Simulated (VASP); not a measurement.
# NiI3 (Pm-3m) in VASP: single point with PBE+U

Aim: the single point of NiI3 with PBE+U.

Program: VASP 6.6.1. These are calculated values, not measurements. Logs are shortened: lines on timing, memory, paths and dates and some standing lists are left out, and cuts for length are marked.

### Step 1. The cell of the first run

It takes space group Pm-3m (No. 221, cubic). The conventional cell has a = 5.559 Å, b = 5.559 Å, c = 5.559 Å, α = 90.00°, β = 90.00°, γ = 90.00°. Within 3.7 Å of Ni (site symmetry m-3m) lie 6 I at 2.78 Å. I (site symmetry 4/mmm) has 2 Ni at 2.78 Å within 3.7 Å.

### Step 2. Single point, PBE+U

INCAR

```
SYSTEM = NiI3
ALGO = Normal
EDIFF = 1E-6
ENCUT = 520
GGA = PE
ISIF = 2
ISMEAR = 0
LASPH = .True.
LCHARG = .False.
LDAU = .True.
LDAUJ = 0 0
LDAUL = 2 -1
LDAUPRINT = 1
LDAUTYPE = 2
LDAUU = 6.2 0
LMAXMIX = 4
LREAL = .False.
LWAVE = .False.
NBANDS = 24
NELM = 150
PREC = Accurate
SIGMA = 0.05
```

KPOINTS

```
k-points
0
Gamma
  6 6 6
  0 0 0
```

POSCAR

```
NiI3
1.0
    5.5589997942      0.0000000000      0.0000000000
    0.0000000000      5.5589997942      0.0000000000
    0.0000000000      0.0000000000      5.5589997942
Ni I
1 3
Direct
    0.0000000000      0.0000000000      0.0000000000
    0.5000000000      0.0000000000      0.0000000000
    0.0000000000      0.0000000000      0.5000000000
    0.0000000000      0.5000000000      0.0000000000
```

Potentials or basis: VASP PAW PBE potentials, release 64 (Ni, I).

Launch:

```
cat potpaw_PBE.64/Ni/POTCAR potpaw_PBE.64/I/POTCAR > POTCAR
mpirun -np 1 vasp_std > vasp.out
```

OUTCAR:

```text
SYSTEM = NiI3
   EDIFF = 1E-6
   ENCUT = 520
   GGA = PE
   ISIF = 2
   ISMEAR = 0
   LASPH = .True.
   LREAL = .False.
   NELM = 150
   PREC = Accurate

 ion  position               nearest neighbor table
   1  0.000  0.000  0.000-   2 2.78   3 2.78   4 2.78   3 2.78   4 2.78   2 2.78
   2  0.500  0.000  0.000-   1 2.78   1 2.78
   3  0.000  0.000  0.500-   1 2.78   1 2.78
   4  0.000  0.500  0.000-   1 2.78   1 2.78

  LATTYP: Found a simple cubic cell.
 ALAT       =     5.5589997942

  Lattice vectors:

 A1 = (   5.5589997942,   0.0000000000,   0.0000000000)
 A2 = (   0.0000000000,   5.5589997942,   0.0000000000)
 A3 = (   0.0000000000,   0.0000000000,   5.5589997942)

Analysis of symmetry for initial positions (statically):
=====================================================================
 Subroutine PRICEL returns:
 Original cell was already a primitive cell.

 Routine SETGRP: Setting up the symmetry group for a
 simple cubic supercell.

 Subroutine GETGRP returns: Found 48 space group operations
 (whereof 48 operations were pure point group operations)
 out of a pool of 48 trial point group operations.

The static configuration has the point symmetry O_h .

Analysis of symmetry for dynamics (positions and initial velocities):
=====================================================================
 Subroutine PRICEL returns:
 Original cell was already a primitive cell.

 Routine SETGRP: Setting up the symmetry group for a
 simple cubic supercell.

 Subroutine GETGRP returns: Found 48 space group operations
 (whereof 48 operations were pure point group operations)
 out of a pool of 48 trial point group operations.

The dynamic configuration has the point symmetry O_h .

 Subroutine INISYM returns: Found 48 space group operations
 (whereof 48 operations are pure point group operations),
 and found     1 'primitive' translations

----------------------------------------------------------------------------------------

                                     Primitive cell

  volume of cell :     171.7869

  direct lattice vectors                    reciprocal lattice vectors
     5.558999794  0.000000000  0.000000000     0.179888476  0.000000000  0.000000000
     0.000000000  5.558999794  0.000000000     0.000000000  0.179888476  0.000000000
     0.000000000  0.000000000  5.558999794     0.000000000  0.000000000  0.179888476

  length of vectors
     5.558999794  5.558999794  5.558999794     0.179888476  0.179888476  0.179888476

  position of ions in fractional coordinates (direct lattice)
     0.000000000  0.000000000  0.000000000
     0.500000000  0.000000000  0.000000000
     0.000000000  0.000000000  0.500000000
     0.000000000  0.500000000  0.000000000

  ion indices of the primitive-cell ions
   primitive index   ion index
                 1           1
                 2           2
                 3           3
                 4           4

----------------------------------------------------------------------------------------

 KPOINTS: k-points

Automatic generation of k-mesh.
 Grid dimensions read from file:
 generate k-points for:    6    6    6

 Generating k-lattice:

  Cartesian coordinates                     Fractional coordinates (reciprocal lattice)
     0.029981413  0.000000000  0.000000000     0.166666667  0.000000000  0.000000000
     0.000000000  0.029981413  0.000000000     0.000000000  0.166666667  0.000000000
     0.000000000  0.000000000  0.029981413     0.000000000  0.000000000  0.166666667

  Length of vectors
     0.029981413  0.029981413  0.029981413

  Shift w.r.t. Gamma in fractional coordinates (k-lattice)
     0.000000000  0.000000000  0.000000000

 Subroutine IBZKPT returns following result:
 ===========================================

 Found     20 irreducible k-points:

 Following reciprocal coordinates:
            Coordinates               Weight
  0.000000  0.000000  0.000000      1.000000
  0.166667  0.000000  0.000000      6.000000
  0.333333  0.000000  0.000000      6.000000
  0.500000  0.000000  0.000000      3.000000
  0.166667  0.166667  0.000000     12.000000
  0.333333  0.166667  0.000000     24.000000
[... 12 lines left out ...]
  0.500000  0.500000  0.333333      6.000000
  0.500000  0.500000  0.500000      1.000000
   k-points           NKPTS =     20   k-points in BZ     NKDIM =     20   number of bands    NBANDS=     24
   number of dos      NEDOS =    301   number of ions     NIONS =      4
   total plane-waves  NPLWV =  74088
   dimension x,y,z NGX =    42 NGY =   42 NGZ =   42
   dimension x,y,z NGXF=    84 NGYF=   84 NGZF=   84
   ions per type =               1   3
   NGX,Y,Z   is equivalent  to a cutoff of  12.56, 12.56, 12.56 a.u.
   NGXF,Y,Z  is equivalent  to a cutoff of  25.12, 25.12, 25.12 a.u.
 SYSTEM =  NiI3
   PREC   = accura    normal or accurate (medium, high low for compatibility)
   ISTART =      0    job   : 0-new  1-cont  2-samecut
   ICHARG =      2    charge: 1-file 2-atom 10-const
   ISPIN  =      1    spin polarized calculation?
   LNONCOLLINEAR =      F non collinear calculations
   LSORBIT =      F    spin-orbit coupling
   LASPH  =      T    aspherical Exc in radial PAW
   ENCUT  =  520.0 eV  38.22 Ry    6.18 a.u.  10.34 10.34 10.34*2*pi/ulx,y,z
   NELM   =    150;   NELMIN=  2; NELMDL= -5     # of ELM steps
   EDIFF  = 0.1E-05   stopping-criterion for ELM
   LREAL  =      F    real-space projection
[... 7 lines left out ...]
   TEBEG  =    0.0;   TEEND  =   0.0 temperature during run
   PSTRESS=    0.0 pullay stress
   NELECT =      31.0000    total number of electrons
   NUPDOWN=      -1.0000    fix difference up-down
   EMIN   =  10.00;   EMAX   =-10.00  energy-range for DOS
   EFERMI =   0.00;   METHOD = LEGACY
   ISMEAR =     0;   SIGMA  =   0.05  broadening in eV -4-tet -1-fermi 0-gaus
   EFERMI_NEDOS =   21; number of points for ismear=-14 and -15
   IALGO  =     38    algorithm
   IMIX   =      4    mixing-type and parameters
     AMIX     =   0.40;   BMIX     =  1.00
     AMIX_MAG =   1.60;   BMIX_MAG =  1.00
  volume/ion in A,a.u.               =      42.95       289.82
  Fermi-wavevector in a.u.,A,eV,Ry     =   0.925121  1.748226 11.644541  0.855850
  Thomas-Fermi vector in A             =   2.050941
   LORBIT       =      0    0 simple, 1 ext, 2 COOP (PROOUT), +10 PAW based schemes
 LDA+U is selected, type is set to LDAUTYPE =  2
   angular momentum for each species LDAUL =     2   -1
   U (eV)           for each species LDAUU =   6.2  0.0
   J (eV)           for each species LDAUJ =   0.0  0.0
   GGA     = PE    functional components
   LHFCALC =     F    Hartree Fock is set to
   AEXX    =    0.0000 exact exchange contribution
   IVDW    =     0    specifies the selected vdW correction
   LEPSILON=     F    determine dielectric tensor
   LRPA    =     F    only Hartree local field effects (RPA)
 non-spin polarized calculation
 Gauss-broadening in eV      SIGMA  =   0.05
  energy-cutoff  :      520.00
  volume of cell :      171.79
 maximum number of plane-waves:      4680
 NGX is ok and might be reduce to    42
   NGX = 21   NGY = 21   NGZ = 21

atom =   1  type =  1  l = 2

 onsite density matrix

spin component  1

  0.9601 -0.0000 -0.0000  0.0000 -0.0000
 -0.0000  0.9601  0.0000  0.0000  0.0000
 -0.0000  0.0000  0.7164 -0.0000 -0.0000
  0.0000  0.0000 -0.0000  0.9601 -0.0000
 -0.0000  0.0000 -0.0000 -0.0000  0.7164

spin component  2

  0.9601 -0.0000 -0.0000  0.0000 -0.0000
 -0.0000  0.9601  0.0000  0.0000  0.0000
 -0.0000  0.0000  0.7164 -0.0000 -0.0000
  0.0000  0.0000 -0.0000  0.9601 -0.0000
 -0.0000  0.0000 -0.0000 -0.0000  0.7164

 occupancies and eigenvectors

  o =  0.7164  v =  0.0000 -0.0000 -0.0326  0.0000 -0.9995  0.0000  0.0000  0.0000  0.0000  0.0000      0.0000  0.0000  0.0000  0.0000  0.0000  0.0000  0.0000  0.0000  0.0000  0.0000
  o =  0.7164  v =  0.0000  0.0000  0.0000  0.0000  0.0000  0.0000 -0.0000 -0.0326  0.0000 -0.9995      0.0000  0.0000  0.0000  0.0000  0.0000  0.0000  0.0000  0.0000  0.0000  0.0000
  o =  0.7164  v =  0.0000 -0.0000  0.9995  0.0000 -0.0326  0.0000  0.0000  0.0000  0.0000  0.0000      0.0000  0.0000  0.0000  0.0000  0.0000  0.0000  0.0000  0.0000  0.0000  0.0000
  o =  0.7164  v =  0.0000  0.0000  0.0000  0.0000  0.0000  0.0000 -0.0000  0.9995  0.0000 -0.0326      0.0000  0.0000  0.0000  0.0000  0.0000  0.0000  0.0000  0.0000  0.0000  0.0000
  o =  0.9601  v =  0.0000  0.5880  0.0000 -0.8088 -0.0000  0.0000  0.0000  0.0000  0.0000  0.0000      0.0000  0.0000  0.0000  0.0000  0.0000  0.0000  0.0000  0.0000  0.0000  0.0000
  o =  0.9601  v =  0.0000  0.0000  0.0000  0.0000  0.0000  1.0000  0.0000  0.0000  0.0000  0.0000      0.0000  0.0000  0.0000  0.0000  0.0000  0.0000  0.0000  0.0000  0.0000  0.0000
  o =  0.9601  v =  1.0000  0.0000  0.0000  0.0000  0.0000  0.0000  0.0000  0.0000  0.0000  0.0000      0.0000  0.0000  0.0000  0.0000  0.0000  0.0000  0.0000  0.0000  0.0000  0.0000
  o =  0.9601  v =  0.0000  0.0000  0.0000  0.0000  0.0000  0.0000  0.5880  0.0000 -0.8088 -0.0000      0.0000  0.0000  0.0000  0.0000  0.0000  0.0000  0.0000  0.0000  0.0000  0.0000
  o =  0.9601  v =  0.0000  0.0000  0.0000  0.0000  0.0000  0.0000  0.8088  0.0000  0.5880 -0.0000      0.0000  0.0000  0.0000  0.0000  0.0000  0.0000  0.0000  0.0000  0.0000  0.0000
  o =  0.9601  v =  0.0000  0.8088  0.0000  0.5880 -0.0000  0.0000  0.0000  0.0000  0.0000  0.0000      0.0000  0.0000  0.0000  0.0000  0.0000  0.0000  0.0000  0.0000  0.0000  0.0000

 number of electron      30.9999982 magnetization

 Free energy of the ion-electron system (eV)
  ---------------------------------------------------
  ext. energy  EPLUGINS =         0.00000000
  ---------------------------------------------------
  free energy    TOTEN  =        -5.83260565 eV

  energy without entropy =       -5.81887384  energy(sigma->0) =       -5.82573974

 E-fermi :   1.0689     XC(G=0):  -7.3562

 val. band max:        1.0680960640   @ k =   0.3333   0.3333   0.1667
 cond. band min:       1.0710977756   @ k =   0.3333   0.1667   0.1667
 fundamental gap:      0.0030017116
 Fermi energy:         1.0688929833

 k-point     1 :       0.0000    0.0000    0.0000
  band No.  band energies     occupation
      1     -11.3227      2.00000
      2     -10.3200      2.00000
      3     -10.3200      2.00000
      4      -2.1183      2.00000
      5      -2.1183      2.00000
      6      -2.1183      2.00000
[... 529 lines left out ...]
     23      10.2049      0.00000
     24      10.2049      0.00000

------------------------ aborting loop because EDIFF is reached ----------------------------------------

  FORCE on cell =-STRESS in cart. coord.  units (eV):
  Direction    XX          YY          ZZ          XY          YZ          ZX
  --------------------------------------------------------------------------------------
  -------------------------------------------------------------------------------------
  Total       -3.1571804     -3.1571804     -3.1571804      0.0000000      0.0000000      0.0000000
  in kB      -29.4455729    -29.4455729    -29.4455729      0.0000000      0.0000000      0.0000000
  external PRESSURE =     -29.4455729 kB  Pullay stress =       0.0000000 kB

 VOLUME and BASIS-vectors are now :
 -----------------------------------------------------------------------------
  energy-cutoff  :      520.00
  volume of cell :      171.79
      direct lattice vectors                 reciprocal lattice vectors
     5.558999794  0.000000000  0.000000000     0.179888476  0.000000000  0.000000000
     0.000000000  5.558999794  0.000000000     0.000000000  0.179888476  0.000000000
     0.000000000  0.000000000  5.558999794     0.000000000  0.000000000  0.179888476

 POSITION                                       TOTAL-FORCE (eV/Angst)
 -----------------------------------------------------------------------------------
      0.00000      0.00000      0.00000         0.000000      0.000000      0.000000
      2.77950      0.00000      0.00000         0.000000      0.000000      0.000000
      0.00000      0.00000      2.77950         0.000000      0.000000      0.000000
      0.00000      2.77950      0.00000         0.000000      0.000000      0.000000
 -----------------------------------------------------------------------------------
    total drift:                               -0.000000     -0.000000     -0.000000

  FREE ENERGIE OF THE ION-ELECTRON SYSTEM (eV)
  ---------------------------------------------------
  free  energy   TOTEN  =        -5.8326056451 eV

  energy  without entropy=       -5.8188738353  energy(sigma->0) =       -5.82573974
```

It took 46 s on 1 thread of AMD EPYC 9R45 (Zen 5), shared host; peak memory 0.26 GiB.

What came out:

```yaml
Free_energy: -5.8326 eV
Pressure: -2.9 GPa
Band_gap_on_the_k_mesh: zero (an odd number of electrons rules out a gap without spin polarisation)
```

Levels at points of the mesh, in eV from the Fermi level:
```
           k point  band 12  band 13  band 14  band 15  band 16  band 17  band 18  band 19
(0.00, 0.00, 0.00)    -0.75    -0.75    -0.75    -0.28    -0.28    -0.28     1.76     4.95
(0.50, 0.00, 0.00)    -0.97    -0.88    -0.88    -0.45    -0.45    -0.43     4.62     6.22
(0.50, 0.50, 0.00)    -1.30    -0.85    -0.85    -0.83     0.23     1.39     6.17     6.17
(0.50, 0.50, 0.50)    -1.57     0.24     0.24     0.24     1.41     1.41     5.11     5.44
```

Eigenvalues of the final occupation matrices:
```tsv
site	spin	trace	eigenvalues
site 1 d	1	4.31	0.72 0.72 0.96 0.96 0.96
site 1 d	2	4.31	0.72 0.72 0.96 0.96 0.96
```

Caveat: spin-orbit coupling is left out, which moves the levels of the heavy elements; an odd number of electrons without spin polarisation forces a metal; a magnetic or distorted state may lie lower; the run has no spin polarisation; U without spin polarisation on a metal has little footing.
